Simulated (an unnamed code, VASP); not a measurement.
**Sn2TeO3 in VASP and in the unnamed code**

```
Sn Te O
1.0
     1.99482   -8.65544    0.00000
     1.99482    8.65544    0.00000
     0.00000    0.00000    3.11793
Sn Te O
2 1 3
Direct
  0.66782 0.33218 0.00000
  0.33218 0.66782 0.00000
  0.00000 0.00000 0.50000
  0.20714 0.79286 0.00000
  0.79286 0.20714 0.00000
  0.50000 0.50000 0.00000
```

Change from the starting cell: species swapped into the SrCu2O3 type (Cmmm, No. 65).

Alike in both runs: functional PBE; k mesh 3 × 3 × 3; occupations gaussian, width 0.15 eV; no spin polarisation.

The unnamed code relaxed the structure, and its values are those at the end. VASP's run is a single point on that final structure, the one shown.

|  | VASP | unnamed code |
| --- | --- | --- |
| version | VASP 6.6.1 | unnamed code |
| potentials or method | VASP PAW PBE potentials, release 64 (Sn_d, Te, O) | scalar-relativistic, plane waves, PAW |
| plane-wave cutoff (eV) | 600 | 420 |
| valence electrons in the cell | 52 | 62 |

The unnamed code gave:

* gap on the k mesh at the Fermi level (eV): none
* pressure (GPa): 0.0
* rms of the force components (eV/Å): 0.022

Estimate VASP's values.

gap on the k mesh at the Fermi level (eV): none; pressure (GPa): -0.1; rms of the force components (eV/Å): 0.017.

A gap of «none» marks a metal or a gap that the smearing closes. The functional is the same, so the differences come from potentials, cutoffs and numerics. VASP's potentials hold 52 valence electrons a cell and the unnamed code's 62, so a difference there can come from the potentials and not from the codes.

The k mesh is coarse, so the values compare programs but aren't converged. Spin-orbit coupling is off throughout.

Run times:

|  | VASP | unnamed code |
| --- | --- | --- |
| wall time | not given | 52 s |
| run on | 1 core | 1 thread |
| processor | Intel Xeon Platinum 8259CL (Skylake/Cascade Lake) | Arm Neoverse V1 |
| launch command | `mpirun -np 1 vasp_std > vasp.out` | `dft run input.yaml --threads 1 --pin off --max-ram 2560MiB --backend cpu --events-out ev --progress --plain --runs-dir out` |

Each time is that of a single run on a shared host, so it is rough. The unnamed code's time covers its whole relaxation, of 17 steps. The unnamed code was a development build.
